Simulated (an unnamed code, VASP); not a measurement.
One calculation of Ru, two programs

```
Ru
1.0
     0.00000    2.64189    2.64189
     2.64189    0.00000    2.64189
     2.64189    2.64189    0.00000
Ru
2
Cartesian
  0.6605 0.6605 0.6605
  4.6233 4.6233 4.6233
```

Alike in both runs: task single point; functional LDA; k mesh 11 × 11 × 11; occupations fermi-dirac, width 0.1 eV; no spin polarisation.

```csv
,VASP,unnamed code
version,VASP 6.6.1,unnamed code
potentials or method,"VASP PAW LDA potentials, release 64 (Ru_pv), cutoff 520 eV","plane waves (420 eV) with PAW, scalar-relativistic"
valence electrons in the cell,28,32
```

The unnamed code gave:

* pressure (GPa): 8.7

**Question.** Which values does VASP return?

**Answer.** Pressure (GPa): 9.7.

LDA's correlation is that of Perdew and Zunger in VASP and of Perdew and Wang (1992) in the unnamed code. VASP's potentials hold 28 valence electrons a cell and the unnamed code's 32, so a difference there can come from the potentials and not from the codes.
